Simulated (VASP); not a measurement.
GaN:

```
Ga N
1.0
     0.00000    2.23006    2.23006
     2.23006    0.00000    2.23006
     2.23006    2.23006    0.00000
Ga N
1 1
Direct
  0.00000 0.00000 0.00000
  0.25000 0.25000 0.25000
```

This cell differs from its parent crystal: strain -0.8%.

Base run:

```yaml
Program: VASP 6.6.1
Functional: HSE06
Potentials_or_basis: VASP PAW PBE potentials, release 64 (Ga_d, N)
Cutoff: 520 eV
k_mesh: 6 × 6 × 6
Occupations: gaussian, width 0.01 eV
Spin: no spin polarisation
```

Its results: band gap on the k mesh 3.21 eV; pressure 5.2 GPa.

Question: The run is repeated on the same cell with these changes: functional from HSE06 to r2SCAN; k mesh from 6 × 6 × 6 to 10 × 10 × 10. What comes out?

Answer: Band gap on the k mesh 2.33 eV; pressure 6.4 GPa.

Several settings changed at once.

Caveats: the cell stands under pressure; the structure was generated, so it needn't be the stable form of GaN; the PAW data sets were made with another functional, which shifts forces and pressure a little.

Wall time of the runs with 2 atoms in the input: r2SCAN single point, 66 s; HSE06 single point, 33 min. They ran on one MPI rank of AMD EPYC 7R13 (Zen 3). The times give a sense of scale, and aren't a controlled comparison. The hosts were shared with other jobs, which can slow a run.
